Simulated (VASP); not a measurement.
# InP in VASP: a series of runs

The runs below take InP through single point, with LDA.

Program: VASP 6.6.1. These are calculated values, not measurements. Logs are shortened: lines on timing, memory, paths and dates and some standing lists are left out, and cuts for length are marked.

### 1 The cell of the first run

The cell holds a slab with vacuum, 2 atoms: a = 4.345 Å, b = 4.345 Å, c = 28.000 Å, α = 90.00°, β = 90.00°, γ = 120.00°.

### 2 Single point, LDA

Contents of INCAR:

```
ALGO = Normal
DIPOL = 0.5 0.5 0.500
EDIFF = 1E-6
ENCUT = 400
GGA = CA
GGA_COMPAT = F
IDIPOL = 3
ISIF = 2
ISMEAR = 0
LASPH = T
LCHARG = F
LDIPOL = T
LREAL = F
LWAVE = F
NBANDS = 16
NELM = 120
NELMDL = -8
PREC = Accurate
SIGMA = 0.02
```

Contents of KPOINTS:

```
k-points
0
Gamma
  9 9 1
```

Contents of POSCAR:

```
InP
1.0
    4.3450000000      0.0000000000      0.0000000000
   -2.1725000000      3.7628803794      0.0000000000
    0.0000000000      0.0000000000     28.0000000000
In P
1 1
Direct
    0.3333333333      0.6666666667      0.5101964286
    0.6666666667      0.3333333333      0.4898035714
```

Potentials or basis: VASP PAW LDA potentials, release 64 (In_d, P).

Run with:

```console
cat potpaw_LDA.64/In_d/POTCAR potpaw_LDA.64/P/POTCAR > POTCAR
mpirun -np 1 vasp_std > vasp.out
```

OUTCAR:

```text
EDIFF = 1E-6
   ENCUT = 400
   GGA = CA
   ISIF = 2
   ISMEAR = 0
   LASPH = T
   LREAL = F
   NELM = 120
   NELMDL = -8
   PREC = Accurate

 ion  position               nearest neighbor table
   1  0.333  0.667  0.510-   2 2.57   2 2.57   2 2.57
   2  0.667  0.333  0.490-   1 2.57   1 2.57   1 2.57

  LATTYP: Found a hexagonal cell.
 ALAT       =     4.3450000000
 C/A-ratio  =     6.4441887227

  Lattice vectors:

 A1 = (   4.3450000000,   0.0000000000,   0.0000000000)
 A2 = (  -2.1725000000,   3.7628803794,   0.0000000000)
 A3 = (   0.0000000000,   0.0000000000,  28.0000000000)

Analysis of symmetry for initial positions (statically):
=====================================================================
 Subroutine PRICEL returns:
 Original cell was already a primitive cell.

 Routine SETGRP: Setting up the symmetry group for a
 hexagonal supercell.

 Subroutine GETGRP returns: Found  6 space group operations
 (whereof  6 operations were pure point group operations)
 out of a pool of 24 trial point group operations.

The static configuration has the point symmetry C_3v.

Analysis of symmetry for dynamics (positions and initial velocities):
=====================================================================
 Subroutine PRICEL returns:
 Original cell was already a primitive cell.

 Routine SETGRP: Setting up the symmetry group for a
 hexagonal supercell.

 Subroutine GETGRP returns: Found  6 space group operations
 (whereof  6 operations were pure point group operations)
 out of a pool of 24 trial point group operations.

The dynamic configuration has the point symmetry C_3v.

 Subroutine INISYM returns: Found  6 space group operations
 (whereof  6 operations are pure point group operations),
 and found     1 'primitive' translations

----------------------------------------------------------------------------------------

                                     Primitive cell

  volume of cell :     457.7920

  direct lattice vectors                    reciprocal lattice vectors
     4.345000000  0.000000000  0.000000000     0.230149597  0.132876932  0.000000000
    -2.172500000  3.762880379  0.000000000     0.000000000  0.265753864  0.000000000
     0.000000000  0.000000000 28.000000000     0.000000000  0.000000000  0.035714286

  length of vectors
     4.345000000  4.345000000 28.000000000     0.265753864  0.265753864  0.035714286

  position of ions in fractional coordinates (direct lattice)
     0.333333333  0.666666667  0.510196429
     0.666666667  0.333333333  0.489803571

  ion indices of the primitive-cell ions
   primitive index   ion index
                 1           1
                 2           2

----------------------------------------------------------------------------------------

 KPOINTS: k-points

Automatic generation of k-mesh.
 Grid dimensions read from file:
 generate k-points for:    9    9    1

 Generating k-lattice:

  Cartesian coordinates                     Fractional coordinates (reciprocal lattice)
     0.025572177  0.014764104  0.000000000     0.111111111 -0.000000000  0.000000000
     0.000000000  0.029528207  0.000000000     0.000000000  0.111111111  0.000000000
     0.000000000  0.000000000  0.035714286     0.000000000  0.000000000  1.000000000

  Length of vectors
     0.029528207  0.029528207  0.035714286

  Shift w.r.t. Gamma in fractional coordinates (k-lattice)
     0.000000000  0.000000000  0.000000000

 Subroutine IBZKPT returns following result:
 ===========================================

 Found     12 irreducible k-points:

 Following reciprocal coordinates:
            Coordinates               Weight
  0.000000  0.000000  0.000000      1.000000
  0.111111  0.000000  0.000000      6.000000
  0.222222  0.000000  0.000000      6.000000
  0.333333  0.000000  0.000000      6.000000
  0.444444  0.000000  0.000000      6.000000
  0.111111  0.111111  0.000000      6.000000
  0.222222  0.111111  0.000000     12.000000
  0.333333  0.111111  0.000000     12.000000
  0.444444  0.111111  0.000000      6.000000
  0.222222  0.222222  0.000000      6.000000
  0.333333  0.222222  0.000000     12.000000
  0.333333  0.333333  0.000000      2.000000
   k-points           NKPTS =     12   k-points in BZ     NKDIM =     12   number of bands    NBANDS=     16
   number of dos      NEDOS =    301   number of ions     NIONS =      2
   total plane-waves  NPLWV = 150528
   dimension x,y,z NGX =    28 NGY =   28 NGZ =  192
   dimension x,y,z NGXF=    56 NGYF=   56 NGZF=  384
   ions per type =               1   1
   NGX,Y,Z   is equivalent  to a cutoff of  10.71, 10.71, 11.40 a.u.
   NGXF,Y,Z  is equivalent  to a cutoff of  21.43, 21.43, 22.80 a.u.
 SYSTEM =  unknown system
   PREC   = accura    normal or accurate (medium, high low for compatibility)
   ISTART =      0    job   : 0-new  1-cont  2-samecut
   ICHARG =      2    charge: 1-file 2-atom 10-const
   ISPIN  =      1    spin polarized calculation?
   LNONCOLLINEAR =      F non collinear calculations
   LSORBIT =      F    spin-orbit coupling
   LASPH  =      T    aspherical Exc in radial PAW
   ENCUT  =  400.0 eV  29.40 Ry    5.42 a.u.   7.09  7.09 45.66*2*pi/ulx,y,z
   NELM   =    120;   NELMIN=  2; NELMDL= -8     # of ELM steps
   EDIFF  = 0.1E-05   stopping-criterion for ELM
   LREAL  =      F    real-space projection
   EDIFFG = 0.1E-04   stopping-criterion for IOM
   NSW    =      0    number of steps for IOM
   IBRION =     -1    ionic relax: 0-MD 1-quasi-New 2-CG
   NFREE  =      0    steps in history (QN), initial steepest desc. (CG)
   ISIF   =      2    stress and relaxation
   ISYM   =      2    0-nonsym 1-usesym 2-fastsym
   POTIM  = 0.5000    time-step for ionic-motion
   TEBEG  =    0.0;   TEEND  =   0.0 temperature during run
   PSTRESS=    0.0 pullay stress
   NELECT =      18.0000    total number of electrons
   NUPDOWN=      -1.0000    fix difference up-down
   EMIN   =  10.00;   EMAX   =-10.00  energy-range for DOS
   EFERMI =   0.00;   METHOD = LEGACY
   ISMEAR =     0;   SIGMA  =   0.02  broadening in eV -4-tet -1-fermi 0-gaus
   EFERMI_NEDOS =   21; number of points for ismear=-14 and -15
   IALGO  =     38    algorithm
   IMIX   =      4    mixing-type and parameters
     AMIX     =   0.40;   BMIX     =  1.00
     AMIX_MAG =   1.60;   BMIX_MAG =  1.00
  volume/ion in A,a.u.               =     228.90      1544.67
  Fermi-wavevector in a.u.,A,eV,Ry     =   0.556685  1.051982  4.216422  0.309898
  Thomas-Fermi vector in A             =   1.590958
   LORBIT       =      0    0 simple, 1 ext, 2 COOP (PROOUT), +10 PAW based schemes
   GGA     = CA    functional components
   LHFCALC =     F    Hartree Fock is set to
   AEXX    =    0.0000 exact exchange contribution
   IVDW    =     0    specifies the selected vdW correction
   LEPSILON=     F    determine dielectric tensor
   LRPA    =     F    only Hartree local field effects (RPA)
 non-spin polarized calculation
 Gauss-broadening in eV      SIGMA  =   0.02
  energy-cutoff  :      400.00
  volume of cell :      457.79
 maximum number of plane-waves:      8385
   NGX = 15   NGY = 15   NGZ = 91

 dipolmoment           0.000000      0.000000      0.000002 electrons x Angstroem

 number of electron      17.9999994 magnetization

 dipolmoment           0.000000      0.000000     -0.086585 electrons x Angstroem

 Free energy of the ion-electron system (eV)
  ---------------------------------------------------
  ext. energy  EPLUGINS =         0.00000000
  ---------------------------------------------------
  free energy    TOTEN  =        -8.33844402 eV

  energy without entropy =       -8.33844402  energy(sigma->0) =       -8.33844402

 E-fermi :  -4.1950     XC(G=0):  -1.5795

 val. band max:       -4.2913585216   @ k =   0.3333   0.3333   0.0000
 cond. band min:      -3.7009528122   @ k =   0.0000   0.0000   0.0000
 fundamental gap:      0.5904057094
 Fermi energy:        -4.1950110938

 k-point     1 :       0.0000    0.0000    0.0000
  band No.  band energies     occupation
      1     -18.2935      2.00000
      2     -18.1823      2.00000
      3     -18.1823      2.00000
      4     -18.1095      2.00000
      5     -18.1095      2.00000
      6     -14.0615      2.00000
[... 8 lines left out ...]
     15       1.1079      0.00000
     16       1.2007      0.00000

 k-point     2 :       0.1111    0.0000    0.0000
  band No.  band energies     occupation
      1     -18.2893      2.00000
      2     -18.1866      2.00000
      3     -18.1797      2.00000
      4     -18.1113      2.00000
      5     -18.1060      2.00000
      6     -13.9678      2.00000
[... 8 lines left out ...]
     15       1.2188      0.00000
     16       1.2680      0.00000

 k-point     3 :       0.2222    0.0000    0.0000
  band No.  band energies     occupation
      1     -18.2808      2.00000
      2     -18.1957      2.00000
      3     -18.1746      2.00000
      4     -18.1158      2.00000
      5     -18.0957      2.00000
      6     -13.7013      2.00000
[... 8 lines left out ...]
     15       1.6378      0.00000
     16       1.6592      0.00000

 k-point     4 :       0.3333    0.0000    0.0000
  band No.  band energies     occupation
      1     -18.2763      2.00000
      2     -18.2016      2.00000
      3     -18.1709      2.00000
      4     -18.1204      2.00000
      5     -18.0818      2.00000
      6     -13.3235      2.00000
[... 8 lines left out ...]
     15       2.3436      0.00000
     16       2.6108      0.00000
[... 96 lines left out ...]
 k-point    10 :       0.2222    0.2222    0.0000
  band No.  band energies     occupation
      1     -18.2668      2.00000
      2     -18.2068      2.00000
      3     -18.1723      2.00000
      4     -18.1192      2.00000
      5     -18.0815      2.00000
      6     -13.1268      2.00000
[... 8 lines left out ...]
     15       2.3748      0.00000
     16       2.7179      0.00000

 k-point    11 :       0.3333    0.2222    0.0000
  band No.  band energies     occupation
      1     -18.2616      2.00000
      2     -18.2088      2.00000
      3     -18.1731      2.00000
      4     -18.1191      2.00000
      5     -18.0787      2.00000
      6     -12.8542      2.00000
[... 8 lines left out ...]
     15       3.1428      0.00000
     16       3.3037      0.00000

 k-point    12 :       0.3333    0.3333    0.0000
  band No.  band energies     occupation
      1     -18.2553      2.00000
      2     -18.2117      2.00000
      3     -18.1744      2.00000
      4     -18.1174      2.00000
      5     -18.0811      2.00000
      6     -12.7504      2.00000
[... 8 lines left out ...]
     15       3.1916      0.00000
     16       3.3901      0.00000

------------------------ aborting loop because EDIFF is reached ----------------------------------------

 vacuum level on the upper side and lower side of the slab       (xc-potential included)        -0.477         0.462

  FORCE on cell =-STRESS in cart. coord.  units (eV):
  Direction    XX          YY          ZZ          XY          YZ          ZX
  --------------------------------------------------------------------------------------
  -------------------------------------------------------------------------------------
  Total       -3.3951895     -3.3951895     -0.2606115      0.0000000      0.0000000      0.0000000
  in kB      -11.8824604    -11.8824604     -0.9120865      0.0000000      0.0000000      0.0000000
  external PRESSURE =      -8.2256691 kB  Pullay stress =       0.0000000 kB

 VOLUME and BASIS-vectors are now :
 -----------------------------------------------------------------------------
  energy-cutoff  :      400.00
  volume of cell :      457.79
      direct lattice vectors                 reciprocal lattice vectors
     4.345000000  0.000000000  0.000000000     0.230149597  0.132876932  0.000000000
    -2.172500000  3.762880379  0.000000000     0.000000000  0.265753864  0.000000000
     0.000000000  0.000000000 28.000000000     0.000000000  0.000000000  0.035714286

 POSITION                                       TOTAL-FORCE (eV/Angst)
 -----------------------------------------------------------------------------------
     -0.00000      2.50859     14.28550        -0.000000      0.000000     -0.428461
      2.17250      1.25429     13.71450         0.000000      0.000000      0.428461
 -----------------------------------------------------------------------------------
    total drift:                                0.000000      0.000001     -0.000115

  FREE ENERGIE OF THE ION-ELECTRON SYSTEM (eV)
  ---------------------------------------------------
  free  energy   TOTEN  =        -8.3384440174 eV

  energy  without entropy=       -8.3384440174  energy(sigma->0) =       -8.33844402

 vacuum level on the upper side and lower side of the slab         0.624         1.583
```

Wall time 74 s (1 thread of AMD EPYC 7R43 (Zen 3), shared host); peak memory 0.28 GiB.

Results:

```
Free energy            : -8.3384 eV
Largest force          : 0.428 eV/Å
Band gap on the k mesh : 0.59 eV, indirect (least direct gap 0.84 eV)
```

Forces in eV/Å, atoms in the order of the input:
```
In   0.000  0.000 -0.428
P    0.000  0.000  0.428
```

Caveat: spin-orbit coupling is left out, which moves the levels of the heavy elements.

### 3 Single point, LDA

Contents of INCAR:

```
SYSTEM = InP
PREC = Accurate
ENCUT = 400
EDIFF = 1E-6
ISMEAR = 0
SIGMA = 0.02
LREAL = .False.
LASPH = .True.
NELM = 120
ALGO = Normal
ISIF = 2
LWAVE = .False.
LCHARG = .False.
LDIPOL = .True.
IDIPOL = 3
DIPOL = 0.5 0.5 0.500
GGA = CA
NBANDS = 16
GGA_COMPAT = .False.
NELMDL = -8
```

Contents of KPOINTS:

```
regular mesh
0
Gamma
  9 9 1
  0 0 0
```

Contents of POSCAR:

```
InP
1.0
    4.3450000000      0.0000000000      0.0000000000
   -2.1725000000      3.7628803794      0.0000000000
    0.0000000000      0.0000000000     28.0000000000
In P
1 1
Direct
    0.3333333333      0.6666666667      0.5153035714
    0.6666666667      0.3333333333      0.4846964286
```

Potentials or basis: VASP PAW LDA potentials, release 64 (In_d, P).

Run with:

```console
cat potpaw_LDA.64/In_d/POTCAR potpaw_LDA.64/P/POTCAR > POTCAR
mpirun -np 1 vasp_std > vasp.out
```

It took 78 s on 1 thread of AMD EPYC 7R43 (Zen 3), shared host; peak memory 0.28 GiB.

It converged, with:

* Free energy: -8.0967 eV
* Largest force: 1.313 eV/Å
* Band gap on the k mesh: 0.99 eV, direct

Forces in eV/Å, atoms in the order of the input:
```
In   0.000  0.000 -1.313
P    0.000  0.000  1.313
```

Levels at points of the mesh, in eV from the valence-band top:
```tsv
k point	band 7	band 8	band 9	band 10	band 11	band 12
(0.00, 0.00, 0.00)	-2.56	0.00	0.00	0.99	2.73	4.59
```

Caveat: spin-orbit coupling is left out, which moves the levels of the heavy elements.
